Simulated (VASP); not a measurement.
# Ge (Fmmm) in VASP: notebook

The runs below take Ge through single point, with r2SCAN.

Program: VASP 6.6.1. These are calculated values, not measurements. Logs are shortened: lines on timing, memory, paths and dates and some standing lists are left out, and cuts for length are marked.

### 1 The cell of the first run

Symmetry: Fmmm, No. 69, orthorhombic system. The conventional cell has a = 5.042 Å, b = 5.531 Å, c = 9.805 Å, α = 90.00°, β = 90.00°, γ = 90.00°. Ge (site symmetry mm2) has 16 Ge at 2.60 to 3.74 Å within 3.8 Å. Within 3.3 Å of Ge (site symmetry m2m) lie 8 Ge at 2.51 to 3.03 Å.

### 2 Single point, r2SCAN

POSCAR

```
Ge
1.0
    0.0000000000      2.7653583877      4.9022549812
    2.5207659868      0.0000000000      4.9022549812
    2.5207659868      2.7653583877      0.0000000000
Ge
4
Direct
    0.7818700000      0.7818700000      0.2181300000
    0.2181300000      0.2181300000      0.7818700000
    0.2735100000      0.7264900000      0.2735100000
    0.7264900000      0.2735100000      0.7264900000
```

INCAR.step1

```
SYSTEM = Ge
  ALGO = Normal
  EDIFF = 1E-4
  ENCUT = 520
  GGA = PE
  ISMEAR = 0
  LASPH = .True.
  LCHARG = .False.
  LREAL = .False.
  LWAVE = .True.
  NBANDS = 36
  NELM = 60
  PREC = Accurate
  SIGMA = 0.1
```

INCAR.step2

```
SYSTEM = Ge
  ALGO = Normal
  EDIFF = 1E-6
  ENCUT = 520
  ISIF = 2
  ISMEAR = 0
  ISTART = 1
  LASPH = .True.
  LCHARG = .True.
  LELF = .True.
  LMIXTAU = .True.
  LREAL = .False.
  LVHAR = .True.
  LWAVE = .False.
  METAGGA = R2SCAN
  NBANDS = 36
  NELM = 60
  PREC = Accurate
  SIGMA = 0.1
```

KPOINTS

```
k-points
0
Gamma
  6 6 6
  0 0 0
```

Potentials or basis: VASP PAW PBE potentials, release 64 (Ge_d).

Run with:

```sh
> cat potpaw_PBE.64/Ge_d/POTCAR > POTCAR
> cp INCAR.step1 INCAR
> mpirun -np 1 vasp_std > vasp.out
> cp INCAR.step2 INCAR
> mpirun -np 1 vasp_std > vasp.out
```

OUTCAR:

```text
SYSTEM = Ge
   EDIFF = 1E-6
   ENCUT = 520
   ISIF = 2
   ISMEAR = 0
   ISTART = 1
   LASPH = .True.
   LREAL = .False.
   METAGGA = R2SCAN
   NELM = 60
   PREC = Accurate

 ion  position               nearest neighbor table
   1  0.782  0.782  0.218-   2 2.60   2 2.60   3 2.62   4 2.62   2 2.84   2 2.84
   2  0.218  0.218  0.782-   1 2.60   1 2.60   3 2.62   4 2.62   1 2.84   1 2.84
   3  0.274  0.726  0.274-   4 2.51   4 2.53   4 2.53   2 2.62   1 2.62
   4  0.726  0.274  0.726-   3 2.51   3 2.53   3 2.53   2 2.62   1 2.62

  LATTYP: Found a face centered orthorhombic cell.
 ALAT       =     5.0415319736
 B/A-ratio  =     1.0970309827
 C/A-ratio  =     1.9447481467

  Lattice vectors:

 A1 = (   0.0000000000,   2.7653583877,   4.9022549812)
 A2 = (   2.5207659868,   0.0000000000,   4.9022549812)
 A3 = (   2.5207659868,   2.7653583877,   0.0000000000)

Analysis of symmetry for initial positions (statically):
=====================================================================
 Subroutine PRICEL returns:
 Original cell was already a primitive cell.

 Routine SETGRP: Setting up the symmetry group for a
 face centered orthorhombic supercell.

 Subroutine GETGRP returns: Found  8 space group operations
 (whereof  8 operations were pure point group operations)
 out of a pool of  8 trial point group operations.

The static configuration has the point symmetry D_2h.

Analysis of symmetry for dynamics (positions and initial velocities):
=====================================================================
 Subroutine PRICEL returns:
 Original cell was already a primitive cell.

 Routine SETGRP: Setting up the symmetry group for a
 face centered orthorhombic supercell.

 Subroutine GETGRP returns: Found  8 space group operations
 (whereof  8 operations were pure point group operations)
 out of a pool of  8 trial point group operations.

The dynamic configuration has the point symmetry D_2h.

 Subroutine INISYM returns: Found  8 space group operations
 (whereof  8 operations are pure point group operations),
 and found     1 'primitive' translations

----------------------------------------------------------------------------------------

                                     Primitive cell

  volume of cell :      68.3455

  direct lattice vectors                    reciprocal lattice vectors
     0.000000000  2.765358388  4.902254981    -0.198352407  0.180808391  0.101993879
     2.520765987  0.000000000  4.902254981     0.198352407 -0.180808391  0.101993879
[... 84 lines left out ...]
   LNONCOLLINEAR =      F non collinear calculations
   LSORBIT =      F    spin-orbit coupling
   LASPH  =      T    aspherical Exc in radial PAW
   ENCUT  =  520.0 eV  38.22 Ry    6.18 a.u.  10.47 10.25  6.96*2*pi/ulx,y,z
   NELM   =     60;   NELMIN=  2; NELMDL=  0     # of ELM steps
   EDIFF  = 0.1E-05   stopping-criterion for ELM
   LREAL  =      F    real-space projection
[... 7 lines left out ...]
   TEBEG  =    0.0;   TEEND  =   0.0 temperature during run
   PSTRESS=    0.0 pullay stress
   NELECT =      56.0000    total number of electrons
   NUPDOWN=      -1.0000    fix difference up-down
   EMIN   =  10.00;   EMAX   =-10.00  energy-range for DOS
   EFERMI =   0.00;   METHOD = LEGACY
   ISMEAR =     0;   SIGMA  =   0.10  broadening in eV -4-tet -1-fermi 0-gaus
   EFERMI_NEDOS =   21; number of points for ismear=-14 and -15
   IALGO  =     38    algorithm
   IMIX   =      4    mixing-type and parameters
     AMIX     =   0.40;   BMIX     =  1.00
     AMIX_MAG =   1.60;   BMIX_MAG =  1.00
  volume/ion in A,a.u.               =      17.09       115.30
  Fermi-wavevector in a.u.,A,eV,Ry     =   1.531913  2.894897 31.929591  2.346759
  Thomas-Fermi vector in A             =   2.639192
   LORBIT       =      0    0 simple, 1 ext, 2 COOP (PROOUT), +10 PAW based schemes
   METAGGA = R2SCAN    functional components
   LHFCALC =     F    Hartree Fock is set to
   AEXX    =    0.0000 exact exchange contribution
   IVDW    =     0    specifies the selected vdW correction
   LEPSILON=     F    determine dielectric tensor
   LRPA    =     F    only Hartree local field effects (RPA)
 non-spin polarized calculation
 Gauss-broadening in eV      SIGMA  =   0.10
  energy-cutoff  :      520.00
  volume of cell :       68.35
 maximum number of plane-waves:      1870
 NGX is ok and might be reduce to    42

 number of electron      56.0000006 magnetization

 Free energy of the ion-electron system (eV)
  ---------------------------------------------------
  ext. energy  EPLUGINS =         0.00000000
  ---------------------------------------------------
  free energy    TOTEN  =       -53.82952700 eV

  energy without entropy =      -53.82030584  energy(sigma->0) =      -53.82491642

 E-fermi :   7.7070     XC(G=0): -12.8506

 val. band max:        7.6456240504   @ k =  -0.3333   0.5000   0.1667
 cond. band min:       7.7166046066   @ k =  -0.3333   0.1667   0.5000
 fundamental gap:      0.0709805562
 Fermi energy:         7.7069783486

 k-point     1 :       0.0000    0.0000    0.0000
  band No.  band energies     occupation
      1     -18.0280      2.00000
      2     -17.9321      2.00000
      3     -17.8928      2.00000
      4     -17.8923      2.00000
      5     -17.8676      2.00000
      6     -17.8488      2.00000
[... 925 lines left out ...]
     35      14.4276      0.00000
     36      15.6544      0.00000

 [... further k-points ...]

------------------------ aborting loop because EDIFF is reached ----------------------------------------

  FORCE on cell =-STRESS in cart. coord.  units (eV):
  Direction    XX          YY          ZZ          XY          YZ          ZX
  --------------------------------------------------------------------------------------
  -------------------------------------------------------------------------------------
  Total        4.7794782      3.9103512      3.1611534      0.0000000      0.0000000      0.0000000
  in kB      112.0420949     91.6677358     74.1047956      0.0000000      0.0000000      0.0000000
  external PRESSURE =      92.6048754 kB  Pullay stress =       0.0000000 kB

 VOLUME and BASIS-vectors are now :
 -----------------------------------------------------------------------------
  energy-cutoff  :      520.00
  volume of cell :       68.35
      direct lattice vectors                 reciprocal lattice vectors
     0.000000000  2.765358388  4.902254981    -0.198352407  0.180808391  0.101993879
     2.520765987  0.000000000  4.902254981     0.198352407 -0.180808391  0.101993879
     2.520765987  2.765358388  0.000000000     0.198352407  0.180808391 -0.101993879

 POSITION                                       TOTAL-FORCE (eV/Angst)
 -----------------------------------------------------------------------------------
      2.52077      2.76536      7.66585         0.000000     -0.000000     -0.097522
      2.52077      2.76536      2.13866         0.000000     -0.000000      0.097522
      2.52077      1.51271      4.90225         0.000000      0.040425      0.000000
      2.52077      4.01801      4.90225         0.000000     -0.040425      0.000000
 -----------------------------------------------------------------------------------
    total drift:                                0.000000      0.000000      0.000000

  FREE ENERGIE OF THE ION-ELECTRON SYSTEM (eV)
  ---------------------------------------------------
  free  energy   TOTEN  =       -53.8295270026 eV

  energy  without entropy=      -53.8203058420  energy(sigma->0) =      -53.82491642
```

OUTCAR.step1:

```text
SYSTEM = Ge
   EDIFF = 1E-4
   ENCUT = 520
   GGA = PE
   ISMEAR = 0
   LASPH = .True.
   LREAL = .False.
   NELM = 60
[... 1165 lines left out ...]
      2.52077      2.76536      2.13866         0.000000     -0.000000      0.171771
      2.52077      1.51271      4.90225         0.000000      0.053587      0.000000
      2.52077      4.01801      4.90225         0.000000     -0.053587      0.000000
 -----------------------------------------------------------------------------------
    total drift:                                0.000000      0.000000      0.000000

  FREE ENERGIE OF THE ION-ELECTRON SYSTEM (eV)
  ---------------------------------------------------
  free  energy   TOTEN  =       -16.7955426043 eV

  energy  without entropy=      -16.7868612547  energy(sigma->0) =      -16.79120193
```

It took 6 min on 1 thread of Intel Xeon Platinum 8375C at 2.90GHz (Ice Lake), shared host; peak memory 0.27 GiB.

What came out:

| Property | Result |
| --- | --- |
| Free energy | -53.8295 eV |
| Pressure | 9.3 GPa |
| Largest force | 0.098 eV/Å |
| Band gap on the k mesh | zero (bands 28 and 29 overlap by 4.18 eV) |

Forces in eV/Å, atoms in the order of the input:
```
Ge   0.000  0.000 -0.098
Ge   0.000  0.000  0.098
Ge   0.000  0.040  0.000
Ge   0.000 -0.040  0.000
```

Caveat: the cell stands under pressure; the PAW data sets were made with another functional, which shifts forces and pressure a little.

### 3 Single point, r2SCAN

This run uses another cell than the first one, of 17.86 Å³/atom.

POSCAR

```
Ge
1.0
    0.0000000000      2.8066384794      4.9754337547
    2.5583949074      0.0000000000      4.9754337547
    2.5583949074      2.8066384794      0.0000000000
Ge
4
Direct
    0.7818700000      0.7818700000      0.2181300000
    0.2181300000      0.2181300000      0.7818700000
    0.2735100000      0.7264900000      0.2735100000
    0.7264900000      0.2735100000      0.7264900000
```

INCAR.step1

```
ALGO     = Normal         # electronic algorithm
EDIFF    = 1E-4           # SCF threshold, eV
ENCUT    = 520            # plane-wave cutoff, eV
GGA      = PE             # functional
ISMEAR   = 0              # smearing method
LASPH    = True           # aspherical terms in the spheres
LCHARG   = False          # write CHGCAR
LREAL    = False          # projectors in reciprocal space
LWAVE    = True           # write WAVECAR
NBANDS   = 36             # bands
NELM     = 80             # most SCF steps
PREC     = Accurate       # precision mode
SIGMA    = 0.1            # smearing width, eV
```

INCAR.step2

```
ALGO     = Normal         # electronic algorithm
EDIFF    = 1E-7           # SCF threshold, eV
ENCUT    = 520            # plane-wave cutoff, eV
ISIF     = 2              # what is computed and relaxed
ISMEAR   = 0              # smearing method
ISTART   = 1            
LASPH    = True           # aspherical terms in the spheres
LCHARG   = False          # write CHGCAR
LMIXTAU  = True         
LREAL    = False          # projectors in reciprocal space
LWAVE    = False          # write WAVECAR
METAGGA  = R2SCAN         # meta-GGA
NBANDS   = 36             # bands
NELM     = 80             # most SCF steps
PREC     = Accurate       # precision mode
SIGMA    = 0.1            # smearing width, eV
```

KPOINTS

```
k-points
0
Gamma
  6 6 6
```

Potentials or basis: VASP PAW PBE potentials, release 64 (Ge_d).

Run with:

```sh
> cat potpaw_PBE.64/Ge_d/POTCAR > POTCAR
> cp INCAR.step1 INCAR
> mpirun -np 1 vasp_std > vasp.out
> cp INCAR.step2 INCAR
> mpirun -np 1 vasp_std > vasp.out
```

Run time: 7.6 min. Hardware: 1 thread of Intel Xeon Platinum 8375C at 2.90GHz (Ice Lake), shared host; peak memory 0.27 GiB.

Results (log left out):

```yaml
Free_energy: -53.9625 eV
Pressure: 4.5 GPa
Largest_force: 0.031 eV/Å
Band_gap_on_the_k_mesh: zero (bands 28 and 29 overlap by 3.93 eV)
```

Forces in eV/Å, atoms in the order of the input:
```
Ge   0.000  0.000 -0.031
Ge   0.000  0.000  0.031
Ge   0.000  0.021  0.000
Ge   0.000 -0.021  0.000
```

Stress tensor (GPa, compression positive):
```
6.34 0.00 0.00
0.00 4.16 0.00
0.00 0.00 2.97
```

Levels at points of the mesh, in eV from the Fermi level:
| k point | band 25 | band 26 | band 27 | band 28 | band 29 | band 30 | band 31 | band 32 |
| --- | --- | --- | --- | --- | --- | --- | --- | --- |
| (0.00, 0.00, 0.00) | -2.85 | -2.73 | -2.44 | -2.31 | -1.98 | 3.12 | 3.97 | 4.55 |
| (0.50, 0.00, 0.00) | -2.10 | -1.93 | -1.09 | 0.69 | 0.92 | 1.16 | 2.79 | 2.91 |
| (0.50, 0.50, 0.00) | -2.61 | -2.24 | -0.34 | 0.83 | 1.20 | 1.59 | 2.06 | 3.01 |
| (0.50, 0.00, 0.50) | -5.33 | -4.75 | -3.56 | -2.96 | -1.57 | -1.08 | 4.14 | 5.54 |
| (0.00, 0.50, 0.50) | -6.56 | -6.07 | -3.40 | -2.55 | -2.27 | 2.99 | 4.13 | 4.53 |

Caveat: the cell stands under pressure; the PAW data sets were made with another functional, which shifts forces and pressure a little.

(Part 1 of 2 ends here.)

The gap in the log of VASP goes by the Fermi energy; the results here count the filled bands.